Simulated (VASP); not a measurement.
# InGaAsP (P1) in VASP: a series of runs, part 2 of 2

VASP 6.6.1.

### Step 3. Single point, PBEsol

File INCAR:

```
SYSTEM = InGaAsP
ALGO     = Normal         ! electronic algorithm
EDIFF    = 1E-6           ! SCF threshold, eV
ENCUT    = 400            ! plane-wave cutoff, eV
GGA      = PS             ! functional
GGA_COMPAT= .False.      
ISIF     = 2              ! what is computed and relaxed
ISMEAR   = -1             ! smearing method
LASPH    = .True.         ! aspherical terms in the spheres
LCHARG   = .False.        ! write CHGCAR
LREAL    = .False.        ! projectors in reciprocal space
LWAVE    = .False.        ! write WAVECAR
NBANDS   = 26             ! bands
NELM     = 120            ! most SCF steps
PREC     = Accurate       ! precision mode
SIGMA    = 0.05           ! smearing width, eV
```

File KPOINTS:

```
k-points
0
Gamma
  4 3 4
  0 0 0
```

File POSCAR:

```
InGaAsP
1.0
    2.8300000000     -2.8300000000      0.0000000000
    0.0000000000      0.0000000000      5.6600000000
   -2.9253790000     -2.9253790000      0.0000000000
In As Ga P
1 1 1 1
Direct
    0.9988750000      0.9822080000      0.0051730000
    0.0119390000      0.2659420000      0.5088160000
    0.4530180000      0.5058720000      0.5069800000
    0.5101080000      0.7642350000      0.0259110000
```

Potentials or basis: VASP PAW PBE potentials, release 64 (In_d, As, Ga_d, P).

On the command line:

```
cat potpaw_PBE.64/In_d/POTCAR potpaw_PBE.64/As/POTCAR potpaw_PBE.64/Ga_d/POTCAR potpaw_PBE.64/P/POTCAR > POTCAR
mpirun -np 1 vasp_std > vasp.out
```

OUTCAR:

```text
SYSTEM = InGaAsP
   EDIFF = 1E-6
   ENCUT = 400
   GGA = PS
   ISIF = 2
   ISMEAR = -1
   LASPH = .True.
   LREAL = .False.
   NELM = 120
   PREC = Accurate

 ion  position               nearest neighbor table
   1  0.999  0.982  0.005-   4 2.31   4 2.39   2 2.61   2 2.63
   2  0.012  0.266  0.509-   3 2.23   1 2.61   3 2.62   1 2.63
   3  0.453  0.506  0.507-   2 2.23   4 2.48   4 2.61   2 2.62
   4  0.510  0.764  0.026-   1 2.31   1 2.39   3 2.48   3 2.61

  LATTYP: Found a simple orthorhombic cell.
 ALAT       =     4.0022243815
 B/A-ratio  =     1.0337028269
 C/A-ratio  =     1.4142135624

  Lattice vectors:

 A1 = (  -2.8300000000,   2.8300000000,   0.0000000000)
 A2 = (  -2.9253790000,  -2.9253790000,   0.0000000000)
 A3 = (   0.0000000000,   0.0000000000,   5.6600000000)

Analysis of symmetry for initial positions (statically):
=====================================================================
 Subroutine PRICEL returns:
 Original cell was already a primitive cell.

 Routine SETGRP: Setting up the symmetry group for a
 simple orthorhombic supercell.

 Subroutine GETGRP returns: Found  1 space group operations
 (whereof  1 operations were pure point group operations)
[... 170 lines left out ...]
 val. band max:        4.9808010952   @ k =   0.0000   0.0000   0.0000
 cond. band min:       5.2659240463   @ k =   0.0000   0.0000   0.0000
 fundamental gap:      0.2851229511
 Fermi energy:         5.1264434795

 k-point     1 :       0.0000    0.0000    0.0000
  band No.  band energies     occupation
      1     -10.2026      2.00000
      2     -10.0971      2.00000
      3     -10.0500      2.00000
      4     -10.0305      2.00000
      5      -9.9972      2.00000
      6      -9.9888      2.00000
[... 685 lines left out ...]
     25      11.4268      0.00000
     26      11.6457      0.00000

 [... further k-points ...]

------------------------ aborting loop because EDIFF is reached ----------------------------------------

  FORCE on cell =-STRESS in cart. coord.  units (eV):
  Direction    XX          YY          ZZ          XY          YZ          ZX
  --------------------------------------------------------------------------------------
  -------------------------------------------------------------------------------------
  Total        2.9304635      2.7830399      2.5076995     -4.4352138     -1.8305805      2.2146680
  in kB       50.0993274     47.5789678     42.8717357    -75.8246022    -31.2956821     37.8620572
  external PRESSURE =      46.8500103 kB  Pullay stress =       0.0000000 kB

 VOLUME and BASIS-vectors are now :
 -----------------------------------------------------------------------------
  energy-cutoff  :      400.00
  volume of cell :       93.72
      direct lattice vectors                 reciprocal lattice vectors
     2.830000000 -2.830000000  0.000000000     0.176678445 -0.176678445  0.000000000
     0.000000000  0.000000000  5.660000000     0.000000000  0.000000000  0.176678445
    -2.925379000 -2.925379000  0.000000000    -0.170918025 -0.170918025  0.000000000

 POSITION                                       TOTAL-FORCE (eV/Angst)
 -----------------------------------------------------------------------------------
      2.81168     -2.84195      5.55930         0.612789     -0.610158      1.851548
     -1.45469     -1.52227      1.50523        -1.641924      1.708246     -0.555460
     -0.20107     -2.76515      2.86324         1.648968     -1.986603      1.512330
      1.36781     -1.51941      4.32557        -0.619834      0.888515     -2.808418
 -----------------------------------------------------------------------------------
    total drift:                               -0.000677     -0.000577      0.000775

  FREE ENERGIE OF THE ION-ELECTRON SYSTEM (eV)
  ---------------------------------------------------
  free  energy   TOTEN  =       -17.3816605221 eV

  energy  without entropy=      -17.3806941674  energy(sigma->0) =      -17.38117734
```

OSZICAR:

```text
N       E                     dE             d eps       ncg     rms          rms(c)
DAV:   1     0.248850518327E+03    0.24885E+03   -0.14235E+04  1352   0.151E+03
DAV:   2     0.948956951995E+01   -0.23936E+03   -0.23209E+03  1436   0.363E+02
DAV:   3    -0.170936567180E+02   -0.26583E+02   -0.26027E+02  1690   0.122E+02
DAV:   4    -0.180389302271E+02   -0.94527E+00   -0.94250E+00  1604   0.241E+01
DAV:   5    -0.180807222875E+02   -0.41792E-01   -0.41784E-01  2062   0.461E+00    0.717E+00
DAV:   6    -0.174593461227E+02    0.62138E+00   -0.99154E-01  1920   0.161E+01    0.400E+00
DAV:   7    -0.173867434293E+02    0.72603E-01   -0.47091E-01  2076   0.522E+00    0.130E+00
DAV:   8    -0.173813620365E+02    0.53814E-02   -0.59304E-02  1772   0.278E+00    0.514E-01
DAV:   9    -0.173814004148E+02   -0.38378E-04   -0.50354E-03  2056   0.109E+00    0.259E-01
DAV:  10    -0.173815793567E+02   -0.17894E-03   -0.67006E-04  1994   0.209E-01    0.157E-01
DAV:  11    -0.173816685804E+02   -0.89224E-04   -0.23444E-04  1468   0.145E-01    0.707E-02
DAV:  12    -0.173816579009E+02    0.10679E-04   -0.30817E-05  1462   0.515E-02    0.132E-02
DAV:  13    -0.173816603148E+02   -0.24139E-05   -0.85086E-06  1580   0.144E-02    0.373E-03
DAV:  14    -0.173816605221E+02   -0.20722E-06   -0.12304E-06  1066   0.112E-02
   1 F= -.17381661E+02 E0= -.17381177E+02  d E =-.966355E-03
```

Wall time 43 s (1 thread of Intel Xeon (Emerald Rapids), shared host); peak memory 0.21 GiB.

Results:

| Item | Value |
| --- | --- |
| Free energy | -17.3817 eV |
| Pressure | 4.7 GPa |
| Largest force | 3.010 eV/Å |
| Band gap on the k mesh | 0.29 eV |

Forces in eV/Å, atoms in the order of the input:
```
In   0.613 -0.610  1.852
As  -1.642  1.708 -0.555
Ga   1.649 -1.987  1.512
P   -0.620  0.889 -2.808
```

Levels at points of the mesh, in eV from the valence-band top:
```
           k point  band 15  band 16  band 17  band 18  band 19  band 20  band 21  band 22
(0.00, 0.00, 0.00)    -2.87    -0.83    -0.11     0.00     0.29     1.00     1.58     3.16
(0.50, 0.00, 0.00)    -3.46    -3.36    -1.69    -1.06     1.90     3.08     4.58     4.68
(0.00, 0.00, 0.50)    -3.75    -3.30    -1.84    -1.30     2.14     2.52     4.39     5.08
(0.50, 0.00, 0.50)    -3.03    -2.88    -2.68    -2.63     0.70     1.33     1.43     2.04
```

Caveat: the cell stands under pressure; semilocal functionals underestimate gaps, and a narrow one can read as zero; the PAW data sets were made with another functional, which shifts forces and pressure a little; spin-orbit coupling is left out, which moves the levels of the heavy elements.

### Step 4. Single point, PBEsol

File INCAR:

```
PREC = Accurate
ENCUT = 400
EDIFF = 1E-6
ISMEAR = -1
SIGMA = 0.05
LREAL = False
LASPH = True
NELM = 120
ALGO = Normal
ISIF = 2
LWAVE = False
LCHARG = True
GGA = PS
LELF = True
LVHAR = True
NBANDS = 26
GGA_COMPAT = False
```

File KPOINTS:

```
Automatic mesh
0
Gamma
  4 3 4
```

POSCAR is that of step 3.

On the command line:

```
cat potpaw_PBE.64/In_d/POTCAR potpaw_PBE.64/As/POTCAR potpaw_PBE.64/Ga_d/POTCAR potpaw_PBE.64/P/POTCAR > POTCAR
mpirun -np 1 vasp_std > vasp.out
```

It took 53 s on 1 thread of Intel Xeon 8481C, shared host; peak memory 0.21 GiB.

Results (log left out):

```yaml
Free_energy: -17.3817 eV
Pressure: 4.7 GPa
Largest_force: 3.010 eV/Å
Band_gap_on_the_k_mesh: 0.29 eV
```

Forces in eV/Å, atoms in the order of the input:
```
In   0.613 -0.610  1.852
As  -1.642  1.708 -0.555
Ga   1.649 -1.987  1.512
P   -0.620  0.889 -2.808
```

Stress tensor (GPa, compression positive):
```
 5.01 -7.58  3.79
-7.58  4.76 -3.13
 3.79 -3.13  4.29
```

Levels at points of the mesh, in eV from the valence-band top:
```
           k point  band 15  band 16  band 17  band 18  band 19  band 20  band 21  band 22
(0.00, 0.00, 0.00)    -2.87    -0.83    -0.11     0.00     0.29     1.00     1.58     3.16
(0.50, 0.00, 0.00)    -3.46    -3.36    -1.69    -1.06     1.90     3.08     4.58     4.68
(0.00, 0.00, 0.50)    -3.75    -3.30    -1.84    -1.30     2.14     2.52     4.39     5.08
(0.50, 0.00, 0.50)    -3.03    -2.88    -2.68    -2.63     0.70     1.33     1.43     2.04
```

Caveat: the cell stands under pressure; semilocal functionals underestimate gaps, and a narrow one can read as zero; the PAW data sets were made with another functional, which shifts forces and pressure a little; spin-orbit coupling is left out, which moves the levels of the heavy elements. A k mesh can miss the band edges.
